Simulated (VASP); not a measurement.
# Cu (P6_3/mmc) in VASP: further runs, part 2 of 2

VASP 6.6.1. The steps go on from the part before.

## (3) Relaxation of cell and atoms, LDA, target pressure 15 GPa, at which the enthalpy is minimised

This run uses another cell than the first one, of 11.86 Å³/atom.

Contents of INCAR:

```
PREC = Accurate
ENCUT = 600
EDIFF = 1E-7
ISMEAR = 0
SIGMA = 0.1
LREAL = False
LASPH = True
NELM = 120
ALGO = Normal
ISIF = 3
LWAVE = False
LCHARG = False
GGA = CA
IBRION = 2
NSW = 80
EDIFFG = -0.03
PSTRESS = 150.0
GGA_COMPAT = False
NELMIN = 4
```

Contents of KPOINTS:

```
regular mesh
0
Gamma
  10 10 6
```

Contents of POSCAR:

```
Cu
1.0
    2.5600000000      0.0000000000      0.0000000000
   -1.2800000000      2.2170250337      0.0000000000
    0.0000000000      0.0000000000      4.1804800000
Cu
2
Direct
    0.3333333333      0.6666666667      0.2500000000
    0.6666666667      0.3333333333      0.7500000000
```

Potentials or basis: VASP PAW LDA potentials, release 64 (Cu).

Started as:

```
$ cat potpaw_LDA.64/Cu/POTCAR > POTCAR
$ mpirun -np 1 vasp_std > vasp.out
```

OUTCAR:

```text
PREC = Accurate
   ENCUT = 600
   EDIFF = 1E-7
   ISMEAR = 0
   LREAL = False
   LASPH = True
   NELM = 120
   ISIF = 3
   GGA = CA
   IBRION = 2
   NSW = 80
   EDIFFG = -0.03
   PSTRESS = 150.0
   NELMIN = 4

 ion  position               nearest neighbor table
   1  0.333  0.667  0.250-   2 2.56   2 2.56   2 2.56   2 2.56   2 2.56   2 2.56
   2  0.667  0.333  0.750-   1 2.56   1 2.56   1 2.56   1 2.56   1 2.56   1 2.56

  LATTYP: Found a hexagonal cell.
 ALAT       =     2.5600000000
 C/A-ratio  =     1.6330000000

  Lattice vectors:

 A1 = (   2.5600000000,   0.0000000000,   0.0000000000)
 A2 = (  -1.2800000000,   2.2170250337,   0.0000000000)
 A3 = (   0.0000000000,   0.0000000000,   4.1804800000)

Analysis of symmetry for initial positions (statically):
=====================================================================
 Subroutine PRICEL returns:
 Original cell was already a primitive cell.

 Routine SETGRP: Setting up the symmetry group for a
 hexagonal supercell.

 Subroutine GETGRP returns: Found 24 space group operations
 (whereof 12 operations were pure point group operations)
 out of a pool of 24 trial point group operations.

The static configuration has the point symmetry D_3d.
 The point group associated with its full space group is D_6h.

Analysis of symmetry for dynamics (positions and initial velocities):
=====================================================================
 Subroutine PRICEL returns:
 Original cell was already a primitive cell.

 Routine SETGRP: Setting up the symmetry group for a
 hexagonal supercell.

 Subroutine GETGRP returns: Found 24 space group operations
 (whereof 12 operations were pure point group operations)
 out of a pool of 24 trial point group operations.

The dynamic configuration has the point symmetry D_3d.
 The point group associated with its full space group is D_6h.

 Subroutine INISYM returns: Found 24 space group operations
 (whereof 12 operations are pure point group operations),
 and found     1 'primitive' translations

----------------------------------------------------------------------------------------

                                     Primitive cell

  volume of cell :      23.7267

  direct lattice vectors                    reciprocal lattice vectors
     2.560000000  0.000000000  0.000000000     0.390625000  0.225527449  0.000000000
    -1.280000000  2.217025034  0.000000000     0.000000000  0.451054898  0.000000000
     0.000000000  0.000000000  4.180480000     0.000000000  0.000000000  0.239206981

  length of vectors
     2.560000000  2.560000000  4.180480000     0.451054898  0.451054898  0.239206981

  position of ions in fractional coordinates (direct lattice)
     0.333333333  0.666666667  0.250000000
     0.666666667  0.333333333  0.750000000

  ion indices of the primitive-cell ions
   primitive index   ion index
                 1           1
                 2           2

----------------------------------------------------------------------------------------

 KPOINTS: regular mesh

Automatic generation of k-mesh.
 Grid dimensions read from file:
 generate k-points for:   10   10    6

 Generating k-lattice:

[... 45 lines left out ...]
   total plane-waves  NPLWV =  14400
   dimension x,y,z NGX =    20 NGY =   20 NGZ =   36
   dimension x,y,z NGXF=    40 NGYF=   40 NGZF=   72
   ions per type =               2
   NGX,Y,Z   is equivalent  to a cutoff of  12.99, 12.99, 14.32 a.u.
   NGXF,Y,Z  is equivalent  to a cutoff of  25.98, 25.98, 28.63 a.u.
 SYSTEM =  unknown system
   PREC   = accura    normal or accurate (medium, high low for compatibility)
   ISTART =      0    job   : 0-new  1-cont  2-samecut
   ICHARG =      2    charge: 1-file 2-atom 10-const
   ISPIN  =      1    spin polarized calculation?
   LNONCOLLINEAR =      F non collinear calculations
   LSORBIT =      F    spin-orbit coupling
   LASPH  =      T    aspherical Exc in radial PAW
   ENCUT  =  600.0 eV  44.10 Ry    6.64 a.u.   5.11  5.11  8.35*2*pi/ulx,y,z
   NELM   =    120;   NELMIN=  4; NELMDL= -5     # of ELM steps
   EDIFF  = 0.1E-06   stopping-criterion for ELM
   LREAL  =      F    real-space projection
   EDIFFG = -.3E-01   stopping-criterion for IOM
   NSW    =     80    number of steps for IOM
   IBRION =      2    ionic relax: 0-MD 1-quasi-New 2-CG
   NFREE  =      1    steps in history (QN), initial steepest desc. (CG)
   ISIF   =      3    stress and relaxation
   ISYM   =      2    0-nonsym 1-usesym 2-fastsym
   POTIM  = 0.5000    time-step for ionic-motion
   TEBEG  =    0.0;   TEEND  =   0.0 temperature during run
   PSTRESS=  150.0 pullay stress
   NELECT =      22.0000    total number of electrons
   NUPDOWN=      -1.0000    fix difference up-down
   EMIN   =  10.00;   EMAX   =-10.00  energy-range for DOS
   EFERMI =   0.00;   METHOD = LEGACY
   ISMEAR =     0;   SIGMA  =   0.10  broadening in eV -4-tet -1-fermi 0-gaus
   EFERMI_NEDOS =   21; number of points for ismear=-14 and -15
   IALGO  =     38    algorithm
   IMIX   =      4    mixing-type and parameters
     AMIX     =   0.40;   BMIX     =  1.00
     AMIX_MAG =   1.60;   BMIX_MAG =  1.00
  volume/ion in A,a.u.               =      11.86        80.06
  Fermi-wavevector in a.u.,A,eV,Ry     =   1.596382  3.016725 34.673570  2.548435
  Thomas-Fermi vector in A             =   2.694153
   LORBIT       =      0    0 simple, 1 ext, 2 COOP (PROOUT), +10 PAW based schemes
   GGA     = CA    functional components
   LHFCALC =     F    Hartree Fock is set to
   AEXX    =    0.0000 exact exchange contribution
   IVDW    =     0    specifies the selected vdW correction
   LEPSILON=     F    determine dielectric tensor
   LRPA    =     F    only Hartree local field effects (RPA)
 conjugate gradient relaxation of ions
 non-spin polarized calculation
 Gauss-broadening in eV      SIGMA  =   0.10
  energy-cutoff  :      600.00
  volume of cell :       23.73
 maximum number of plane-waves:       806
   NGX = 11   NGY = 11   NGZ = 17

--------------------------------------- Ionic step        1  -------------------------------------------

 number of electron      22.0000010 magnetization

 Free energy of the ion-electron system (eV)
  ---------------------------------------------------
  ext. energy  EPLUGINS =         0.00000000
  ---------------------------------------------------
  free energy    TOTEN  =        -9.30789677 eV

  energy without entropy =       -9.30322878  energy(sigma->0) =       -9.30556278

------------------------ aborting loop because EDIFF is reached ----------------------------------------

  FORCE on cell =-STRESS in cart. coord.  units (eV):
  Direction    XX          YY          ZZ          XY          YZ          ZX
  --------------------------------------------------------------------------------------
  -------------------------------------------------------------------------------------
  Total       -1.6863692     -1.6863692     -1.8465981      0.0000000     -0.0000000      0.0000000
  in kB     -113.8745102   -113.8745102   -124.6942019      0.0000000     -0.0000000      0.0000000
  external PRESSURE =    -267.4810741 kB  Pullay stress =     150.0000000 kB
[... 25 lines left out ...]
--------------------------------------- Ionic step        2  -------------------------------------------

 number of electron      22.0000009 magnetization

 E-fermi :  11.6413     XC(G=0): -14.9343

 val. band max:       11.6263219908   @ k =   0.3000   0.2000   0.1667
 cond. band min:      11.7319628471   @ k =   0.5000   0.0000   0.0000
 fundamental gap:      0.1056408563
 Fermi energy:        11.6412915604

 k-point     1 :       0.0000    0.0000    0.0000
  band No.  band energies     occupation
      1      -0.1367      2.00000
      2       4.5915      2.00000
      3       7.5375      2.00000
      4       7.6045      2.00000
      5       7.6045      2.00000
      6       7.9485      2.00000
      7       7.9485      2.00000
      8       8.3780      2.00000
      9       8.3780      2.00000
     10       9.5758      2.00000
     11       9.5758      2.00000
     12       9.8440      2.00000
     13      17.2913      0.00000
     14      35.3981      0.00000
[... 642 lines left out ...]
--------------------------------------- Ionic step        8  -------------------------------------------

 number of electron      22.0000020 magnetization

 Free energy of the ion-electron system (eV)
  ---------------------------------------------------
  ext. energy  EPLUGINS =         0.00000000
  ---------------------------------------------------
  free energy    TOTEN  =        -9.31642462 eV

  energy without entropy =       -9.31175468  energy(sigma->0) =       -9.31408965

 E-fermi :   9.1831     XC(G=0): -13.9636

 val. band max:        9.0989291690   @ k =   0.5000   0.0000   0.1667
 cond. band min:       9.1841362264   @ k =   0.4000   0.1000   0.3333
 fundamental gap:      0.0852070574
 Fermi energy:         9.1830906582

 k-point     1 :       0.0000    0.0000    0.0000
  band No.  band energies     occupation
      1      -1.2140      2.00000
      2       3.2945      2.00000
      3       5.7508      2.00000
      4       5.8000      2.00000
      5       5.8000      2.00000
      6       6.0705      2.00000
      7       6.0705      2.00000
      8       6.3916      2.00000
      9       6.3916      2.00000
     10       7.3528      2.00000
     11       7.3528      2.00000
     12       7.9421      2.00000
     13      13.9053      0.00000
     14      31.7780      0.00000
[... 448 lines left out ...]
  energy  without entropy=       -9.3117546820  energy(sigma->0) =       -9.31408965

  enthalpy is  TOTEN    =        -7.4008187696 eV   P V=        1.9156058552

 reached required accuracy - stopping structural energy minimisation
```

OSZICAR:

```text
N       E                     dE             d eps       ncg     rms          rms(c)
DAV:   1     0.125695157224E+03    0.12570E+03   -0.11717E+04  1736   0.298E+03
[... 67 lines left out ...]
       N       E                     dE             d eps       ncg     rms          rms(c)
DAV:   1    -0.931792570735E+01    0.82931E-03   -0.34685E-02  2313   0.325E+00    0.287E-01
DAV:   2    -0.931687964459E+01    0.10461E-02   -0.49061E-03  1939   0.216E+00    0.130E-01
DAV:   3    -0.931655071516E+01    0.32893E-03   -0.93185E-04  1960   0.928E-01    0.786E-02
DAV:   4    -0.931642421794E+01    0.12650E-03   -0.14078E-04  2712   0.314E-01    0.590E-03
DAV:   5    -0.931642465718E+01   -0.43924E-06   -0.63517E-06  2360   0.420E-02    0.229E-03
DAV:   6    -0.931642462488E+01    0.32302E-07   -0.18262E-07  1088   0.113E-02
   8 F= -.74008188E+01 E0= -.73984838E+01  d E =-.111589E-03
```

Run time: 84 s. Hardware: 1 thread of Intel Xeon 8481C, shared host; peak memory 0.15 GiB.

What came out:

* Free energy: -9.3164 eV
* Relaxed volume: 10.23 Å³/atom
* Relaxed cell: a = 2.443 Å, b = 2.443 Å, c = 3.959 Å, α = 90.00°, β = 90.00°, γ = 120.00°
* Space group after relaxing (to 0.1 Å): P6_3/mmc (No. 194)
* Energy change on relaxing (the run minimises the enthalpy): -4.3 meV/atom
* Ionic steps: 8
* Pressure after relaxing: 15.0 GPa
* Band gap on the k mesh: zero (bands 11 and 12 overlap by 5.56 eV)

The path:
| step | energy change (eV) | largest force (eV/Å) | pressure (GPa) | volume (Å³) |
| --- | --- | --- | --- | --- |
| 1 | 0.0000 | 0.0000 | -11.75 | 23.73 |
| 2 | 0.7004 | 0.0000 | 70.64 | 17.55 |
| 3 | -0.0164 | 0.0000 | 13.85 | 20.55 |
| 4 | -0.0097 | 0.0000 | 14.77 | 20.48 |
| 5 | -0.0039 | 0.0000 | 15.54 | 20.42 |
| 6 | -0.0126 | 0.0000 | 14.41 | 20.51 |
| 7 | -0.0109 | 0.0000 | 14.70 | 20.49 |
| 8 | -0.0085 | 0.0000 | 14.95 | 20.46 |

Final structure:
```
Cu
1.0
     2.44277    0.00000    0.00000
    -1.22139    2.11550    0.00000
     0.00000    0.00000    3.95939
Cu
2
Direct
  0.33333 0.66667 0.25000
  0.66667 0.33333 0.75000
```

Caveat: the cell is relaxed towards a set pressure, so the run minimises the enthalpy, not the energy.

## (4) Relaxation of cell and atoms, LDA

This run uses another cell than the first one, of 11.86 Å³/atom.

Contents of INCAR:

```
SYSTEM = Cu
PREC = Accurate ; ENCUT = 600
EDIFF = 1E-7 ; ISMEAR = 0
SIGMA = 0.1 ; LREAL = .FALSE.
LASPH = .TRUE. ; NELM = 120
ALGO = Normal ; ISIF = 3
LWAVE = .FALSE. ; LCHARG = .FALSE.
IBRION = 2 ; NSW = 80
EDIFFG = -0.03 ; GGA_COMPAT = .FALSE.
NELMIN = 4
```

Contents of KPOINTS:

```
Automatic mesh
0
G
  10 10 6
  0 0 0
```

POSCAR is that of step 3.

Started as:

```
$ cat potpaw_LDA.64/Cu/POTCAR > POTCAR
$ mpirun -np 1 vasp_std > vasp.out
```

Run time: 52 s. Hardware: 1 thread of Intel Xeon 8481C, shared host; peak memory 0.15 GiB.

The run converged. Its results:

| Item | Value |
| --- | --- |
| Free energy | -9.3802 eV |
| Relaxed volume | 10.95 Å³/atom |
| Relaxed cell | a = 2.499 Å, b = 2.499 Å, c = 4.047 Å, α = 90.00°, β = 90.00°, γ = 120.00° |
| Space group after relaxing (to 0.1 Å) | P6_3/mmc (No. 194) |
| Energy gained by relaxing | 36.1 meV/atom |
| Ionic steps | 7 |
| Pressure after relaxing | 0.2 GPa |
| Band gap on the k mesh | zero (bands 11 and 12 overlap by 5.29 eV) |

Step by step:
| step | energy change (eV) | largest force (eV/Å) | pressure (GPa) | volume (Å³) |
| --- | --- | --- | --- | --- |
| 1 | 0.0000 | 0.0000 | -11.75 | 23.73 |
| 2 | -0.0399 | 0.0000 | 10.23 | 20.86 |
| 3 | -0.0720 | 0.0000 | -0.01 | 21.93 |
| 4 | -0.0720 | 0.0000 | 0.24 | 21.89 |
| 5 | -0.0722 | 0.0000 | 0.32 | 21.89 |
| 6 | -0.0723 | 0.0000 | 0.36 | 21.89 |
| 7 | -0.0723 | 0.0000 | 0.24 | 21.89 |

Final structure:
```yaml
crystal:
  lattice:
    - [2.49909, 0.00000, 0.00000]
    - [-1.24955, 2.16428, 0.00000]
    - [0.00000, 0.00000, 4.04745]
  atoms:
    - { symbol: Cu, position: [0.33333, 0.66667, 0.25000] }
    - { symbol: Cu, position: [0.66667, 0.33333, 0.75000] }
```

Levels at points of the mesh, in eV from the Fermi level:
```
           k point  band 9  band 10  band 11  band 12  band 13  band 14
(0.00, 0.00, 0.00)   -2.62    -1.75    -1.75    -1.03     4.34    22.05
(0.50, 0.00, 0.00)   -1.58    -1.54     0.07     1.76     8.23     8.70
(0.00, 0.00, 0.50)   -2.00    -2.00    -2.00    -2.00    13.41    13.41
(0.50, 0.00, 0.50)   -1.59    -1.59     0.50     0.50     5.32     5.32
```

## (5) The runs side by side

| task | cell | gap on the mesh (eV) | pressure (GPa) |
| --- | --- | --- | --- |
| single point | a = 2.439, b = 2.439, c = 3.956 Å, angles 90.0, 90.0, 120.0°, 2 atoms | none | 16.1 |
| relaxation of cell and atoms | relaxed to 15 GPa from a = 2.560, b = 2.560, c = 4.180 Å, angles 90.0, 90.0, 120.0°, 2 atoms | none | 15.0 |
| relaxation of cell and atoms | relaxed from a = 2.560, b = 2.560, c = 4.180 Å, angles 90.0, 90.0, 120.0°, 2 atoms | none | 0.2 |

Alike in all rows: level LDA; potentials or basis VASP PAW LDA potentials, release 64 (Cu); no spin polarisation; k mesh 10 × 10 × 6; cutoff (eV) 600; smearing gaussian 0.1 eV.

Caveats: the cell stands under pressure (at least some runs); the cell is relaxed towards a set pressure, so the run minimises the enthalpy, not the energy (at least some runs).

Total energies depend on the potentials used, so only differences within one code and one set of settings carry meaning.

The gap in the log of VASP goes by the Fermi energy; the results here count the filled bands.